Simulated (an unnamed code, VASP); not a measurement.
## LiCl: VASP beside the unnamed code

POSCAR

```
LiCl
1.0
    0.0000000000      2.5559256900      2.5559256900
    2.5559256900      0.0000000000      2.5559256900
    2.5559256900      2.5559256900      0.0000000000
Li Cl
1 1
Direct
    0.0000000000      0.0000000000      0.0000000000
    0.5000000000      0.5000000000      0.5000000000
```

Contents of INCAR.step1:

```
PREC = Accurate ; ENCUT = 520
ISMEAR = -1 ; SIGMA = 0.02
LREAL = F ; LASPH = T
NELM = 80 ; GGA = PE
ALGO = Normal ; EDIFF = 1E-4
LWAVE = T ; LCHARG = F
```

File INCAR.step2:

```
PREC = Accurate ; ENCUT = 520
EDIFF = 1E-6 ; ISMEAR = -1
SIGMA = 0.02 ; LREAL = F
LASPH = T ; NELM = 80
ALGO = Normal ; ISIF = 2
LWAVE = F ; LCHARG = F
METAGGA = R2SCAN ; LMIXTAU = T
IBRION = 2 ; NSW = 50
EDIFFG = -0.01 ; ISTART = 1
```

File KPOINTS:

```
regular mesh
0
Gamma
  10 10 10
```

Input for the unnamed code:

```yaml
crystal:
  lattice:
    - [0.0, 2.55592569, 2.55592569]
    - [2.55592569, 0.0, 2.55592569]
    - [2.55592569, 2.55592569, 0.0]
  atoms:
    - { symbol: Li, position: [0.0, 0.0, 0.0] }
    - { symbol: Cl, position: [0.5, 0.5, 0.5] }
  symmetry: { tolerance: 0.0003 }
hamiltonian:
  xc: r2scan
  pseudopotentials: { kind: paw, paw: { folder: soft_1 } }
basis:
  ecutwfc: 500
magnetization:
  spin_polarized: false
scf:
  occupations: { method: fermi_dirac, width: 0.02 }
kpoints:
  mp_grid: { grid: [10, 10, 10], shift: [0, 0, 0] }
  band_path:
    path:
      - [0.0, 0.0, 0.0]
      - [0.5, 0.0, 0.5]
      - [0.625, 0.25, 0.625]
      - [0.375, 0.375, 0.75]
      - [0.0, 0.0, 0.0]
      - [0.5, 0.5, 0.5]
      - [0.5, 0.25, 0.75]
      - [0.5, 0.0, 0.5]
    npoints: 10
output:
  forces: true
  stress: true
  eigenvalues: true
  write_potential: true
  elf: true
  volumetric_format: npy
  dos: { e_range: [-12, 8], de: 0.05 }
relax:
  max_steps: 30
```

Alike in both runs: task relaxation of the atoms; functional r2SCAN; k mesh 10 × 10 × 10; occupations fermi-dirac, width 0.02 eV; no spin polarisation.

|  | VASP | unnamed code |
| --- | --- | --- |
| version | VASP 6.6.1 | unnamed code |
| potentials or method | VASP PAW PBE potentials, release 64 (Li_sv, Cl) | PAW plane waves |
| plane-wave cutoff (eV) | 520 | 500 |
| valence electrons in the cell | 10 | 10 |

VASP gave:

```
gap on the k mesh at the Fermi level, each at its own relaxed structure (eV) : 7.36
```

Q: Estimate the unnamed code's values.

A: gap on the k mesh at the Fermi level, each at its own relaxed structure (eV): 7.29.

VASP's potentials were made for PBE, not for r2SCAN. The unnamed code's warnings: stress scf threshold loose.

Noted on VASP's run: the cutoff is under 1.25 times that of the potentials, so the pressure is a little rough; the relaxation stopped at its first step, so nothing moved.

Run times:

- unnamed code: 2.8 s of wall time on 2 threads of an Arm Neoverse V2, started by `dft run input.yaml --threads 2 --pin off --max-ram 5632MiB --backend cpu --events-out ev --progress --plain --runs-dir out`.

Each run was timed once on a host shared with other jobs, which can slow it. The unnamed code's time covers its whole relaxation. The unnamed code was a development build.
